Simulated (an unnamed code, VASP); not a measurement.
Two plane-wave programs on YN

```
CELL_PARAMETERS angstrom
0.00000 2.43850 2.43850
2.43850 0.00000 2.43850
2.43850 2.43850 0.00000
ATOMIC_POSITIONS crystal
Y 0.00000 0.00000 0.00000
N 0.50000 0.50000 0.50000
```

Alike in both runs: task single point; functional PBE; k mesh 9 × 9 × 9; occupations gaussian, width 0.017 eV; no spin polarisation.

|  | VASP | unnamed code |
| --- | --- | --- |
| version | VASP 6.6.1 | unnamed code |
| potentials or method | VASP PAW PBE potentials, release 64 (Y_sv, N) | unnamed-code PAW |
| plane-wave cutoff (eV) | 600 | 420 |
| valence electrons in the cell | 16 | 16 |

```tsv
	VASP	unnamed code	unnamed code less VASP
gap on the k mesh at the Fermi level (eV)	0.23	0.24	+0.003
least direct gap on the mesh (eV)	0.64	0.64	+0.004
pressure (GPa)	2.7	3.0	+0.26
```

Noted on the unnamed code's run: odd divisions of the mesh miss points on the zone boundary, where band edges often lie, so the gap on the mesh can be too wide.

How long it took:

|  | VASP | unnamed code |
| --- | --- | --- |
| wall time | not given | 0.55 s |
| run on | 1 core | 2 threads |
| processor | Intel Xeon 6975P-C (Granite Rapids) | Arm Neoverse V2 |
| launch command | `mpirun -np 1 vasp_std > vasp.out` | `dft run input.yaml --threads 2 --pin off --max-ram 5632MiB --backend cpu --events-out ev --progress --plain --runs-dir out` |

Each run was timed once on a host shared with other jobs, which can slow it. A run may also have computed things that aren't shown. The unnamed code was a development build.
